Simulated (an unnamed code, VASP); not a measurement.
VN2 in VASP and in the unnamed code

```
V N
1.0
    -2.09952    2.09952    2.54635
     2.09952   -2.09952    2.54635
     2.09952    2.09952   -2.54635
V N
2 4
Direct
  0.25000 0.25000 0.00000
  0.75000 0.75000 0.00000
  0.11357 0.61357 0.72715
  0.61357 0.88643 0.50000
  0.88643 0.38643 0.27285
  0.38643 0.11357 0.50000
```

Change from the starting cell: strain -0.025 along x and y, +0.025 along z, atoms carried along.

Alike in both runs: task single point; functional PBE; k mesh 16 × 16 × 16; occupations gaussian, width 0.15 eV; no spin polarisation.

```csv
,VASP,unnamed code
version,VASP 6.6.1,unnamed code
potentials or method,"VASP PAW PBE potentials, release 64 (V_sv, N)","scalar-relativistic, plane waves, PAW"
plane-wave cutoff (eV),520,420
valence electrons in the cell,46,46
```

```tsv
	VASP	unnamed code	unnamed code less VASP
gap on the k mesh at the Fermi level (eV)	none	none	-
pressure (GPa)	12.1	11.3	-0.75
traceless stress, the component that is largest in VASP (GPa)	-16.21	-16.04	+0.168
rms of the force components (eV/Å)	0.239	0.213	-0.0264
```

Atom by atom the forces differ by 0.026 eV/Å (rms over components). A gap of «none» marks a metal or a gap that the smearing closes.

Time and hardware:

|  | VASP | unnamed code |
| --- | --- | --- |
| wall time | not given | 6.7 s |
| run on | 1 core | 2 threads |
| processor | AMD EPYC 7R13 (Zen 3) | Intel Xeon 6975P-C (Granite Rapids) |
| launch command | `mpirun -np 1 vasp_std > vasp.out` | `dft run input.yaml --threads 2 --pin off --max-ram 5120MiB --backend cpu --events-out ev --progress --plain --runs-dir out` |

Each time is that of a single run on a host shared with other jobs, which can slow it. A run may also have computed things that aren't shown. The unnamed code was a development build.
